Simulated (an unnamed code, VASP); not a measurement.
One calculation of Na2BrF, two programs

POSCAR

```
Na2BrF
1.0
    1.8415917648      1.0632435011      6.0033121329
   -1.8415917648      1.0632435011      6.0033121329
    0.0000000000     -2.1264870023      6.0033121329
F Br Na
1 1 2
Direct
    1.0000000000      0.0000000000      0.0000000000
    0.5000000000      0.5000000000      0.5000000000
    0.2673367675      0.2673367675      0.2673367675
    0.7326632325      0.7326632325      0.7326632325
```

File INCAR.step1:

```
SYSTEM = Na2BrF
PREC = Accurate
ENCUT = 520
ISMEAR = 0
SIGMA = 0.01
LREAL = .False.
LASPH = .True.
NELM = 60
NBANDS = 22
GGA = PE
ALGO = Normal
EDIFF = 1E-4
LWAVE = .True.
LCHARG = .False.
```

Contents of INCAR.step2:

```
SYSTEM = Na2BrF
PREC = Accurate
ENCUT = 520
EDIFF = 1E-6
ISMEAR = 0
SIGMA = 0.01
LREAL = .False.
LASPH = .True.
NELM = 60
ALGO = Normal
ISIF = 2
LWAVE = .False.
LCHARG = .True.
METAGGA = R2SCAN
LMIXTAU = .True.
LELF = .True.
LVHAR = .True.
NBANDS = 22
ISTART = 1
```

Contents of KPOINTS:

```
Automatic mesh
0
Gamma
  6 6 6
  0 0 0
```

Input for the unnamed code:

```yaml
crystal:
  lattice:
    - [1.8415917648, 1.0632435011, 6.0033121329]
    - [-1.8415917648, 1.0632435011, 6.0033121329]
    - [0.0, -2.1264870023, 6.0033121329]
  atoms:
    - { symbol: F, position: [1.0, 0.0, 0.0] }
    - { symbol: Br, position: [0.5, 0.5, 0.5] }
    - { symbol: Na, position: [0.2673367675, 0.2673367675, 0.2673367675] }
    - { symbol: Na, position: [0.7326632325, 0.7326632325, 0.7326632325] }
kpoints:
  mp_grid: { grid: [6, 6, 6] }
hamiltonian:
  xc: r2scan
  pseudopotentials: { paw: { folder: soft_1 } }
scf:
  occupations: { method: fixed }
  n_extra_bands: 5
output:
  forces: true
  stress: true
  eigenvalues: true
```

Alike in both runs: task single point; functional r2SCAN; k mesh 6 × 6 × 6; no spin polarisation.

```csv
,VASP,unnamed code
version,VASP 6.6.1,unnamed code
potentials or method,"VASP PAW PBE potentials, release 64 (F, Br, Na_pv)","plane waves, PAW"
plane-wave cutoff (eV),520,500
occupations,"gaussian, width 0.01 eV",fixed
valence electrons in the cell,28,32
```

|  | VASP | unnamed code | unnamed code less VASP |
| --- | --- | --- | --- |
| gap on the k mesh at the Fermi level (eV) | 3.95 | 3.92 | -0.029 |
| pressure (GPa) | 2.0 | 2.3 | +0.37 |
| traceless stress, the component that is largest in VASP (GPa) | -0.11 | -0.09 | +0.021 |
| rms of the force components (eV/Å) | 0.030 | 0.036 | +0.0056 |

VASP's potentials were made for PBE, not for r2SCAN. Atom by atom the forces differ by 0.006 eV/Å (rms over components). VASP's potentials hold 28 valence electrons a cell and the unnamed code's 32, so a difference there can come from the potentials and not from the codes.

Time and hardware:

|  | unnamed code | VASP |
| --- | --- | --- |
| wall time | 1.6 s | not given |
| run on | 2 threads | 1 core |
| processor | AMD EPYC 9R45 (Zen 5) | Intel Xeon Platinum 8488C (Sapphire Rapids) |
| launch command | `dft run input.yaml --threads 2 --pin off --max-ram 2764MiB --backend cpu --events-out ev --progress --plain --runs-dir out` | `mpirun -np 1 vasp_std > vasp.out` |

Each time is that of a single run on a host shared with other jobs, which can slow it. A run may also have computed things that aren't shown. The unnamed code was a development build. These times show the scale of the cost.
